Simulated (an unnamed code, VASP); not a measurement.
## In7GaP8: VASP beside the unnamed code

INCAR

```
SYSTEM = In7GaP8
  ALGO = Normal
  EDIFF = 1E-6
  EDIFFG = -0.025
  ENCUT = 520
  GGA = PE
  IBRION = 2
  ISIF = 2
  ISMEAR = 0
  KPAR = 4
  LASPH = .TRUE.
  LCHARG = .FALSE.
  LREAL = Auto
  LWAVE = .FALSE.
  NELM = 80
  NSW = 65
  PREC = Accurate
  SIGMA = 0.02
```

KPOINTS

```
k-points
0
G
  4 4 4
  0 0 0
```

The input POSCAR:

```
In7GaP8
1.0
    0.0000000000      5.9597880289     -5.9597880289
    5.9597880289      5.9597880289      0.0000000000
    5.9597880289      0.0000000000     -5.9597880289
Ga In P
1 7 8
Direct
    0.5000000000      0.5000000000      0.0000000000
    0.5000000000      0.0000000000      0.0000000000
    1.0000000000      0.5000000000      0.0000000000
    1.0000000000      0.0000000000      0.0000000000
    0.5000000000      0.5000000000      0.5000000000
    0.5000000000      0.0000000000      0.5000000000
    1.0000000000      0.5000000000      0.5000000000
    1.0000000000      0.0000000000      0.5000000000
    0.3750000000      0.3750000000      0.3750000000
    0.3750000000      0.8750000000      0.3750000000
    0.8750000000      0.3750000000      0.3750000000
    0.8750000000      0.8750000000      0.3750000000
    0.3750000000      0.3750000000      0.8750000000
    0.3750000000      0.8750000000      0.8750000000
    0.8750000000      0.3750000000      0.8750000000
    0.8750000000      0.8750000000      0.8750000000
```

Input for the unnamed code:

```yaml
crystal:
  lattice:
    - [0.0, 5.9597880289, -5.9597880289]
    - [5.9597880289, 5.9597880289, 0.0]
    - [5.9597880289, 0.0, -5.9597880289]
  atoms:
    - { symbol: Ga, position: [0.5, 0.5, 0.0] }
    - { symbol: In, position: [0.5, 0.0, 0.0] }
    - { symbol: In, position: [1.0, 0.5, 0.0] }
    - { symbol: In, position: [1.0, 0.0, 0.0] }
    - { symbol: In, position: [0.5, 0.5, 0.5] }
    - { symbol: In, position: [0.5, 0.0, 0.5] }
    - { symbol: In, position: [1.0, 0.5, 0.5] }
    - { symbol: In, position: [1.0, 0.0, 0.5] }
    - { symbol: P, position: [0.375, 0.375, 0.375] }
    - { symbol: P, position: [0.375, 0.875, 0.375] }
    - { symbol: P, position: [0.875, 0.375, 0.375] }
    - { symbol: P, position: [0.875, 0.875, 0.375] }
    - { symbol: P, position: [0.375, 0.375, 0.875] }
    - { symbol: P, position: [0.375, 0.875, 0.875] }
    - { symbol: P, position: [0.875, 0.375, 0.875] }
    - { symbol: P, position: [0.875, 0.875, 0.875] }
  host:
    lattice:
      - [0.0, 2.9798940145, 2.9798940145]
      - [2.9798940145, 0.0, 2.9798940145]
      - [2.9798940145, 2.9798940145, 0.0]
    atoms:
      - { symbol: In, position: [0.0, 0.0, 0.0] }
      - { symbol: P, position: [0.25, 0.25, 0.25] }
basis:
  ecutwfc: 420
  xc_grid: 2
kpoints:
  mp_grid: { grid: [4, 4, 4], shift: [0.0, 0.0, 0.0] }
hamiltonian:
  xc: pbe
scf:
  occupations: { method: gaussian, width: 0.02 }
output:
  forces: true
  stress: false
  eigenvalues: true
  charged_corrections:
    defect_position: [0.5, 0.5, 0.0]
    epsilon: [[15.0794, 0.0, 0.0], [0.0, 15.0794, 0.0], [0.0, 0.0, 15.0794]]
relax:
  adjacent_minimum: "off"
  f_tol: 0.025
  max_steps: 45
```

Alike in both runs: task relaxation of the atoms; functional PBE; k mesh 4 × 4 × 4; occupations gaussian, width 0.02 eV; no spin polarisation.

```csv
,VASP,unnamed code
version,VASP 6.6.1,unnamed code
potentials or method,"VASP PAW PBE potentials, release 64 (Ga_d, In_d, P)","scalar-relativistic, plane waves, PAW"
plane-wave cutoff (eV),520,420
valence electrons in the cell,144,144
```

|  | VASP | unnamed code | unnamed code less VASP |
| --- | --- | --- | --- |
| gap on the k mesh at the Fermi level, each at its own relaxed structure (eV) | 0.30 | 0.30 | -0.002 |

Time and hardware:

- unnamed code: 71 s of wall time on 4 threads of an Arm Neoverse N1, started by `dft run input.yaml --threads 4 --pin off --max-ram 8192MiB --backend cpu --events-out ev --progress --plain --runs-dir out`.

Each time is that of a single run on a shared host, so it is rough. The unnamed code's time covers its whole relaxation, of 5 steps. The unnamed code was a development build. These times show the scale of the cost.
